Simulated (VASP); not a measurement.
# Cs in VASP: single point with PBE

Aim: the single point of Cs with PBE.

Everything below comes from runs of VASP 6.6.1. Logs are shortened: lines on timing, memory, paths and dates and some standing lists are left out, and cuts for length are marked.

### Step 1. The cell of the first run

The cell holds a sublattice, 1 atom: a = 4.674 Å, b = 4.674 Å, c = 4.674 Å, α = 90.00°, β = 90.00°, γ = 90.00°.

### Step 2. Single point, PBE

Input file INCAR:

```
PREC = Accurate
ENCUT = 400
EDIFF = 1E-6
ISMEAR = 0
SIGMA = 0.1
LREAL = False
LASPH = True
NELM = 120
ALGO = Normal
ISIF = 2
LWAVE = False
LCHARG = False
GGA = PE
NBANDS = 10
GGA_COMPAT = False
```

Input file KPOINTS:

```
Automatic mesh
0
Gamma
  6 6 6
```

Input file POSCAR:

```
Cs
1.0
    4.6743010000      0.0000000000      0.0000000000
    0.0000000000      4.6743010000      0.0000000000
    0.0000000000      0.0000000000      4.6743010000
Cs
1
Direct
    0.5000000000      0.5000000000      0.5000000000
```

Potentials or basis: VASP PAW PBE potentials, release 64 (Cs_sv).

On the command line:

```
$ cat potpaw_PBE.64/Cs_sv/POTCAR > POTCAR
$ mpirun -np 1 vasp_std > vasp.out
```

OUTCAR:

```text
PREC = Accurate
   ENCUT = 400
   EDIFF = 1E-6
   ISMEAR = 0
   LREAL = False
   LASPH = True
   NELM = 120
   ISIF = 2
   GGA = PE

 ion  position               nearest neighbor table
   1  0.500  0.500  0.500-

  LATTYP: Found a simple cubic cell.
 ALAT       =     4.6743010000

  Lattice vectors:

 A1 = (   4.6743010000,   0.0000000000,   0.0000000000)
 A2 = (   0.0000000000,   4.6743010000,   0.0000000000)
 A3 = (   0.0000000000,   0.0000000000,   4.6743010000)

Analysis of symmetry for initial positions (statically):
=====================================================================
 Subroutine PRICEL returns:
 Original cell was already a primitive cell.

 Routine SETGRP: Setting up the symmetry group for a
 simple cubic supercell.

 Subroutine GETGRP returns: Found 48 space group operations
 (whereof 48 operations were pure point group operations)
 out of a pool of 48 trial point group operations.

The static configuration has the point symmetry O_h .

Analysis of symmetry for dynamics (positions and initial velocities):
=====================================================================
 Subroutine PRICEL returns:
 Original cell was already a primitive cell.

 Routine SETGRP: Setting up the symmetry group for a
 simple cubic supercell.

 Subroutine GETGRP returns: Found 48 space group operations
 (whereof 48 operations were pure point group operations)
 out of a pool of 48 trial point group operations.

The dynamic configuration has the point symmetry O_h .

 Subroutine INISYM returns: Found 48 space group operations
 (whereof 48 operations are pure point group operations),
 and found     1 'primitive' translations

----------------------------------------------------------------------------------------

                                     Primitive cell

  volume of cell :     102.1292

  direct lattice vectors                    reciprocal lattice vectors
     4.674301000  0.000000000  0.000000000     0.213935731  0.000000000  0.000000000
     0.000000000  4.674301000  0.000000000     0.000000000  0.213935731  0.000000000
     0.000000000  0.000000000  4.674301000     0.000000000  0.000000000  0.213935731

  length of vectors
     4.674301000  4.674301000  4.674301000     0.213935731  0.213935731  0.213935731

  position of ions in fractional coordinates (direct lattice)
     0.500000000  0.500000000  0.500000000

  ion indices of the primitive-cell ions
   primitive index   ion index
                 1           1

----------------------------------------------------------------------------------------

 KPOINTS: Automatic mesh

Automatic generation of k-mesh.
 Grid dimensions read from file:
 generate k-points for:    6    6    6

 Generating k-lattice:

  Cartesian coordinates                     Fractional coordinates (reciprocal lattice)
     0.035655955  0.000000000  0.000000000     0.166666667  0.000000000  0.000000000
     0.000000000  0.035655955  0.000000000     0.000000000  0.166666667  0.000000000
     0.000000000  0.000000000  0.035655955     0.000000000  0.000000000  0.166666667

  Length of vectors
     0.035655955  0.035655955  0.035655955

  Shift w.r.t. Gamma in fractional coordinates (k-lattice)
     0.000000000  0.000000000  0.000000000

 Subroutine IBZKPT returns following result:
 ===========================================

 Found     20 irreducible k-points:

 Following reciprocal coordinates:
            Coordinates               Weight
  0.000000  0.000000  0.000000      1.000000
  0.166667  0.000000  0.000000      6.000000
  0.333333  0.000000  0.000000      6.000000
  0.500000  0.000000  0.000000      3.000000
  0.166667  0.166667  0.000000     12.000000
  0.333333  0.166667  0.000000     24.000000
[... 12 lines left out ...]
  0.500000  0.500000  0.333333      6.000000
  0.500000  0.500000  0.500000      1.000000
   k-points           NKPTS =     20   k-points in BZ     NKDIM =     20   number of bands    NBANDS=     10
   number of dos      NEDOS =    301   number of ions     NIONS =      1
   total plane-waves  NPLWV =  27000
   dimension x,y,z NGX =    30 NGY =   30 NGZ =   30
   dimension x,y,z NGXF=    60 NGYF=   60 NGZF=   60
   ions per type =               1
   NGX,Y,Z   is equivalent  to a cutoff of  10.67, 10.67, 10.67 a.u.
   NGXF,Y,Z  is equivalent  to a cutoff of  21.34, 21.34, 21.34 a.u.
 SYSTEM =  unknown system
   PREC   = accura    normal or accurate (medium, high low for compatibility)
   ISTART =      0    job   : 0-new  1-cont  2-samecut
   ICHARG =      2    charge: 1-file 2-atom 10-const
   ISPIN  =      1    spin polarized calculation?
   LNONCOLLINEAR =      F non collinear calculations
   LSORBIT =      F    spin-orbit coupling
   LASPH  =      T    aspherical Exc in radial PAW
   ENCUT  =  400.0 eV  29.40 Ry    5.42 a.u.   7.62  7.62  7.62*2*pi/ulx,y,z
   NELM   =    120;   NELMIN=  2; NELMDL= -5     # of ELM steps
   EDIFF  = 0.1E-05   stopping-criterion for ELM
   LREAL  =      F    real-space projection
   EDIFFG = 0.1E-04   stopping-criterion for IOM
   NSW    =      0    number of steps for IOM
   IBRION =     -1    ionic relax: 0-MD 1-quasi-New 2-CG
   NFREE  =      0    steps in history (QN), initial steepest desc. (CG)
   ISIF   =      2    stress and relaxation
   ISYM   =      2    0-nonsym 1-usesym 2-fastsym
   POTIM  = 0.5000    time-step for ionic-motion
   TEBEG  =    0.0;   TEEND  =   0.0 temperature during run
   PSTRESS=    0.0 pullay stress
   NELECT =       9.0000    total number of electrons
   NUPDOWN=      -1.0000    fix difference up-down
   EMIN   =  10.00;   EMAX   =-10.00  energy-range for DOS
   EFERMI =   0.00;   METHOD = LEGACY
   ISMEAR =     0;   SIGMA  =   0.10  broadening in eV -4-tet -1-fermi 0-gaus
   EFERMI_NEDOS =   21; number of points for ismear=-14 and -15
   IALGO  =     38    algorithm
   IMIX   =      4    mixing-type and parameters
     AMIX     =   0.40;   BMIX     =  1.00
     AMIX_MAG =   1.60;   BMIX_MAG =  1.00
  volume/ion in A,a.u.               =     102.13       689.20
  Fermi-wavevector in a.u.,A,eV,Ry     =   0.728516  1.376695  7.221092  0.530735
  Thomas-Fermi vector in A             =   1.820008
   LORBIT       =      0    0 simple, 1 ext, 2 COOP (PROOUT), +10 PAW based schemes
   GGA     = PE    functional components
   LHFCALC =     F    Hartree Fock is set to
   AEXX    =    0.0000 exact exchange contribution
   IVDW    =     0    specifies the selected vdW correction
   LEPSILON=     F    determine dielectric tensor
   LRPA    =     F    only Hartree local field effects (RPA)
 non-spin polarized calculation
 Gauss-broadening in eV      SIGMA  =   0.10
  energy-cutoff  :      400.00
  volume of cell :      102.13
 maximum number of plane-waves:      1881
   NGX = 15   NGY = 15   NGZ = 15

 number of electron       9.0000001 magnetization

 Free energy of the ion-electron system (eV)
  ---------------------------------------------------
  ext. energy  EPLUGINS =         0.00000000
  ---------------------------------------------------
  free energy    TOTEN  =        -0.72602679 eV

  energy without entropy =       -0.71710127  energy(sigma->0) =       -0.72156403

 E-fermi :   0.8525     XC(G=0):  -5.7104

 val. band max:        0.7054424007   @ k =   0.3333   0.3333   0.0000
 cond. band min:       0.8684023913   @ k =   0.3333   0.3333   0.1667
 fundamental gap:      0.1629599906
 Fermi energy:         0.8525237245

 k-point     1 :       0.0000    0.0000    0.0000
  band No.  band energies     occupation
      1     -23.2038      2.00000
      2      -9.8818      2.00000
      3      -9.8818      2.00000
      4      -9.8818      2.00000
      5      -0.9930      2.00000
      6       2.0722      0.00000
      7       2.0722      0.00000
      8       5.5535      0.00000
      9       5.5535      0.00000
     10       5.5535      0.00000

 k-point     2 :       0.1667    0.0000    0.0000
  band No.  band energies     occupation
      1     -23.1998      2.00000
      2      -9.9619      2.00000
      3      -9.8749      2.00000
      4      -9.8749      2.00000
      5      -0.7258      2.00000
      6       2.1758      0.00000
      7       2.1874      0.00000
      8       4.8181      0.00000
      9       4.8181      0.00000
     10       5.5777      0.00000

 k-point     3 :       0.3333    0.0000    0.0000
  band No.  band energies     occupation
      1     -23.1917      2.00000
      2     -10.1148      2.00000
      3      -9.8610      2.00000
      4      -9.8610      2.00000
      5      -0.0432      2.00000
      6       1.9524      0.00000
      7       2.4183      0.00000
      8       4.0990      0.00000
      9       4.0990      0.00000
     10       5.5277      0.00000

 k-point     4 :       0.5000    0.0000    0.0000
  band No.  band energies     occupation
      1     -23.1877      2.00000
      2     -10.1880      2.00000
      3      -9.8540      2.00000
      4      -9.8540      2.00000
      5       0.6186      1.99906
      6       1.3249      0.00000
      7       2.5652      0.00000
      8       3.8402      0.00000
      9       3.8402      0.00000
     10       5.7534      0.00000

 k-point     5 :       0.1667    0.1667    0.0000
  band No.  band energies     occupation
      1     -23.1958      2.00000
      2      -9.9580      2.00000
      3      -9.9499      2.00000
      4      -9.8681      2.00000
      5      -0.4656      2.00000
      6       2.2492      0.00000
      7       2.3576      0.00000
      8       4.0152      0.00000
      9       4.7366      0.00000
     10       5.1342      0.00000

 k-point     6 :       0.3333    0.1667    0.0000
  band No.  band energies     occupation
      1     -23.1878      2.00000
      2     -10.1050      2.00000
      3      -9.9377      2.00000
      4      -9.8544      2.00000
      5       0.1954      2.00000
      6       1.9822      0.00000
      7       2.5968      0.00000
      8       3.6223      0.00000
      9       4.1795      0.00000
     10       5.1378      0.00000
[... 131 lines left out ...]
 k-point    17 :       0.3333    0.3333    0.3333
  band No.  band energies     occupation
      1     -23.1682      2.00000
      2     -10.0634      2.00000
      3     -10.0535      2.00000
      4     -10.0535      2.00000
      5       1.1931      0.00000
      6       2.2836      0.00000
      7       2.2836      0.00000
      8       3.6496      0.00000
      9       4.1729      0.00000
     10       4.1729      0.00000

 k-point    18 :       0.5000    0.3333    0.3333
  band No.  band energies     occupation
      1     -23.1643      2.00000
      2     -10.1250      2.00000
      3     -10.0505      2.00000
      4     -10.0443      2.00000
      5       1.3886      0.00000
      6       2.0849      0.00000
      7       2.0953      0.00000
      8       3.9144      0.00000
      9       4.1856      0.00000
     10       5.0133      0.00000

 k-point    19 :       0.5000    0.5000    0.3333
  band No.  band energies     occupation
      1     -23.1604      2.00000
      2     -10.1148      2.00000
      3     -10.1148      2.00000
      4     -10.0381      2.00000
      5       1.4513      0.00000
      6       1.9960      0.00000
      7       1.9960      0.00000
      8       4.0317      0.00000
      9       4.5346      0.00000
     10       5.3138      0.00000

 k-point    20 :       0.5000    0.5000    0.5000
  band No.  band energies     occupation
      1     -23.1566      2.00000
      2     -10.1048      2.00000
      3     -10.1048      2.00000
      4     -10.1048      2.00000
      5       1.7549      0.00000
      6       1.7549      0.00000
      7       1.7549      0.00000
      8       3.8817      0.00000
      9       5.5078      0.00000
     10       5.5078      0.00000

------------------------ aborting loop because EDIFF is reached ----------------------------------------

  FORCE on cell =-STRESS in cart. coord.  units (eV):
  Direction    XX          YY          ZZ          XY          YZ          ZX
  --------------------------------------------------------------------------------------
  -------------------------------------------------------------------------------------
  Total        0.2974938      0.2974938      0.2974938     -0.0000000     -0.0000000      0.0000000
  in kB        4.6670066      4.6670066      4.6670066     -0.0000000     -0.0000000      0.0000000
  external PRESSURE =       4.6670066 kB  Pullay stress =       0.0000000 kB

 VOLUME and BASIS-vectors are now :
 -----------------------------------------------------------------------------
  energy-cutoff  :      400.00
  volume of cell :      102.13
      direct lattice vectors                 reciprocal lattice vectors
     4.674301000  0.000000000  0.000000000     0.213935731  0.000000000  0.000000000
     0.000000000  4.674301000  0.000000000     0.000000000  0.213935731  0.000000000
     0.000000000  0.000000000  4.674301000     0.000000000  0.000000000  0.213935731

 POSITION                                       TOTAL-FORCE (eV/Angst)
 -----------------------------------------------------------------------------------
      2.33715      2.33715      2.33715         0.000000      0.000000      0.000000
 -----------------------------------------------------------------------------------
    total drift:                                0.000000      0.000000     -0.000000

  FREE ENERGIE OF THE ION-ELECTRON SYSTEM (eV)
  ---------------------------------------------------
  free  energy   TOTEN  =        -0.7260267879 eV

  energy  without entropy=       -0.7171012737  energy(sigma->0) =       -0.72156403
```

Run time: 12 s. Hardware: 1 thread of Intel Xeon 8259CL, shared host; peak memory 0.16 GiB.

What came out:

| Item | Value |
| --- | --- |
| Free energy | -0.7260 eV |
| Pressure | 0.5 GPa |
| Band gap on the k mesh | zero (an odd number of electrons rules out a gap without spin polarisation) |

Caveat: spin-orbit coupling is left out, which moves the levels of the heavy elements.

The gap in the log of VASP goes by the Fermi energy; the results here count the filled bands.